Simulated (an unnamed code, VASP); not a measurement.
## ZnCu: VASP beside the unnamed code

```xyz
2
Lattice="2.9700 0.0000 0.0000 0.0000 2.9700 0.0000 0.0000 0.0000 2.9700" Properties=species:S:1:pos:R:3 pbc="T T T"
Cu    0.0346    0.0346    0.0346
Zn    1.4850    1.4850    1.4850
```

Alike in both runs: task single point; functional PBE; k mesh 4 × 4 × 4; occupations fermi-dirac, width 0.1 eV; no spin polarisation.

|  | VASP | unnamed code |
| --- | --- | --- |
| version | VASP 6.6.1 | unnamed-code development build |
| potentials or method | VASP PAW PBE potentials, release 64 (Cu, Zn) | plane waves, PAW datasets (generated hard set |
| plane-wave cutoff (eV) | 520 | 700 |
| valence electrons in the cell | 23 | 39 |

|  | VASP | unnamed code | unnamed code less VASP |
| --- | --- | --- | --- |
| rms of the force components (eV/Å) | 0.139 | 0.136 | -0.0023 |

Atom by atom the forces differ by 0.002 eV/Å (rms over components). VASP's potentials hold 23 valence electrons a cell and the unnamed code's 39, so a difference there can come from the potentials and not from the codes. The unnamed code's warnings: cutoff auto derived.

The k mesh is coarse, so the values compare programs but aren't converged.

Wall times: unnamed code, 2.5 s on one thread (processor not recorded). Each time covers all that its run computed. The hosts were shared with other jobs, which can slow a run.
